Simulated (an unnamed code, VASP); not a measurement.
# One calculation of Se, two programs

```
Se
1.0
     3.58846    0.00000    0.00000
    -1.79423    3.10769    0.00000
     0.00000    0.00000    5.62005
Se
2
Direct
  0.33333 0.66667 0.00000
  0.66667 0.33333 0.00000
```

Alike in both runs: task relaxation of cell and atoms; functional PBE; k mesh 6 × 6 × 4; occupations gaussian, width 0.1 eV; no spin polarisation.

```csv
,VASP,unnamed code
version,VASP 6.6.1,unnamed code
potentials or method,"VASP PAW PBE potentials, release 64 (Se), cutoff 600 eV","scalar-relativistic, plane waves, PAW"
valence electrons in the cell,12,32
```

```csv
,VASP,unnamed code,unnamed code less VASP
"gap on the k mesh at the Fermi level, each at its own relaxed structure (eV)",none,none,-
relaxed volume (Å³/atom),48.21,41.47,-6.736
relaxed cell length with the largest relative difference (Å),5.619,4.857,-0.7616
```

A gap of «none» marks a metal or a gap that the smearing closes. One of these differences is far larger than is usual between the two programs; its cause wasn't traced. VASP's potentials hold 12 valence electrons a cell and the unnamed code's 32, so a difference there can come from the potentials and not from the codes.

Noted on VASP's run: the volume moved by over 15 %.

Cost of the runs:

|  | VASP | unnamed code |
| --- | --- | --- |
| wall time | not given | 45 s |
| run on | 1 core | 1 thread |
| processor | Intel Xeon 6975P-C (Granite Rapids) | Arm Neoverse N1 |
| launch command | `mpirun -np 1 vasp_std > vasp.out` | `dft run input.yaml --threads 1 --pin off --max-ram 2560MiB --backend cpu --events-out ev --progress --plain --runs-dir out` |

Each time is that of a single run on a shared host, so it is rough. The unnamed code's time covers its whole relaxation, of 14 steps. The unnamed code was a development build. These times show the scale of the cost.
